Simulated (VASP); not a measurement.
A run of VASP 6.6.1:

File INCAR:

```
SYSTEM = YHf2Ir
PREC = Accurate ; ENCUT = 520
EDIFF = 1E-6 ; ISMEAR = -1
SIGMA = 0.1 ; LREAL = .FALSE.
LASPH = .TRUE. ; NELM = 60
ALGO = Normal ; ISIF = 2
LWAVE = .FALSE. ; LCHARG = .TRUE.
GGA = PE ; LELF = .TRUE.
LVHAR = .TRUE. ; NBANDS = 50
```

KPOINTS

```
regular mesh
0
G
  4 3 2
  0 0 0
```

POSCAR

```
YHf2Ir
1.0
    4.2933400000      0.0000000000      0.0000000000
    2.1466700000     -5.2224730000      0.0000000000
    0.0000000000      0.0000000000     -6.8801530000
Hf Ir Y
4 2 2
Direct
    0.3595011223      0.2841370362      0.9464533710
    0.6420183035      0.7164730196      0.4464996636
    0.6426954542      0.7145965140      0.0492353876
    0.3519811469      0.2882391158      0.5527993345
    0.7999350741      0.4148130589      0.7518276120
    0.2051797325      0.5829538994      0.2528506270
    0.0710551019      0.8565430592      0.7488986073
    0.9255228326      0.1413677007      0.2510490682
```

Potentials or basis: VASP PAW PBE potentials, release 64 (Hf_pv, Ir, Y_sv).

The run is started by

```sh
$ cat potpaw_PBE.64/Hf_pv/POTCAR potpaw_PBE.64/Ir/POTCAR potpaw_PBE.64/Y_sv/POTCAR > POTCAR
$ mpirun -np 1 vasp_std > vasp.out
```

Hardware: 1 thread of AMD EPYC 7571, on a shared host.

Problem. How long does it take, and how much memory?

Solution. Run time: 4 min on 1 thread of AMD EPYC 7571, with other jobs on the host, peak memory 0.29 GiB. Counts: scf iterations 16, k points 14.
